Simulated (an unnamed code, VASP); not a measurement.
## LiNbO3: VASP beside the unnamed code

Contents of INCAR:

```
SYSTEM = LiNbO3
PREC = Accurate ; ENCUT = 520
EDIFF = 1E-6 ; ISMEAR = 0
SIGMA = 0.05 ; LREAL = .False.
LASPH = .True. ; NELM = 60
ALGO = Normal ; ISIF = 2
LWAVE = .False. ; LCHARG = .False.
GGA = PE ; NBANDS = 45
```

KPOINTS

```
Automatic mesh
0
Gamma
  6 6 6
  0 0 0
```

The input POSCAR:

```
LiNbO3
1.0
    2.6115578418      1.5077836230      4.5982666595
   -2.6115578418      1.5077836230      4.5982666595
    0.0000000000     -3.0155672459      4.5982666595
Li Nb O
2 2 6
Direct
    0.2503068055      0.2498465973      0.2498465973
    0.7503068055      0.7498465973      0.7498465973
    0.0011177394     -0.0025147019      0.0013969626
    0.5011177394      0.5013969626      0.4974852981
    0.1234752485      0.3888965717      0.7464115353
    0.7571769293      0.1180037979      0.3572525615
    0.3627240121      0.7464115353      0.1496478081
    0.8627240121      0.6496478081      0.2464115353
    0.2571769293      0.8572525615      0.6180037979
    0.6234752485      0.2464115353      0.8888965717
```

Input for the unnamed code:

```yaml
crystal:
  lattice:
    - [2.6115578418, 1.507783623, 4.5982666595]
    - [-2.6115578418, 1.507783623, 4.5982666595]
    - [0.0, -3.0155672459, 4.5982666595]
  atoms:
    - { symbol: Li, position: [0.2503068055, 0.2498465973, 0.2498465973] }
    - { symbol: Li, position: [0.7503068055, 0.7498465973, 0.7498465973] }
    - { symbol: Nb, position: [0.0011177394, -0.0025147019, 0.0013969626] }
    - { symbol: Nb, position: [0.5011177394, 0.5013969626, 0.4974852981] }
    - { symbol: O, position: [0.1234752485, 0.3888965717, 0.7464115353] }
    - { symbol: O, position: [0.7571769293, 0.1180037979, 0.3572525615] }
    - { symbol: O, position: [0.3627240121, 0.7464115353, 0.1496478081] }
    - { symbol: O, position: [0.8627240121, 0.6496478081, 0.2464115353] }
    - { symbol: O, position: [0.2571769293, 0.8572525615, 0.6180037979] }
    - { symbol: O, position: [0.6234752485, 0.2464115353, 0.8888965717] }
basis:
  ecutwfc: 420
kpoints:
  mp_grid: { grid: [6, 6, 6] }
hamiltonian:
  xc: pbe
scf:
  occupations: { method: gaussian, width: 0.05 }
output:
  forces: true
  stress: true
  eigenvalues: true
```

Change from the starting cell: mode 26 (493.0 1/cm) frozen in, largest displacement -0.100 Å.

Alike in both runs: task single point; functional PBE; k mesh 6 × 6 × 6; occupations gaussian, width 0.05 eV; no spin polarisation.

```csv
,VASP,unnamed code
version,VASP 6.6.1,unnamed code
potentials or method,"VASP PAW PBE potentials, release 64 (Li_sv, Nb_sv, O), cutoff 520 eV","scalar-relativistic, plane waves, PAW"
valence electrons in the cell,68,68
```

The unnamed code gave:

* gap on the k mesh at the Fermi level (eV): 2.54
* least direct gap on the mesh (eV): 2.69
* rms of the force components (eV/Å): 0.651

Question: Estimate VASP's values.

Answer: gap on the k mesh at the Fermi level (eV): 2.52; least direct gap on the mesh (eV): 2.67; rms of the force components (eV/Å): 0.651.

Atom by atom the forces differ by 0.009 eV/Å (rms over components). With one functional, cell and mesh, what is left measures potentials, basis and numerics.

Noted on VASP's run: the cutoff is short for stress, so the pressure is rough.

Cost of the runs:

|  | VASP | unnamed code |
| --- | --- | --- |
| wall time | not given | 14 s |
| run on | 1 core | 2 threads |
| processor | Intel Xeon 6975P-C (Granite Rapids) | AMD EPYC 7R43 (Zen 3) |
| launch command | `mpirun -np 1 vasp_std > vasp.out` | `dft run input.yaml --threads 2 --pin off --max-ram 5120MiB --backend cpu --events-out ev --progress --plain --runs-dir out` |

Each run was timed once on a shared host, so it is rough. A time includes anything else that the run computed. The unnamed code was a development build.
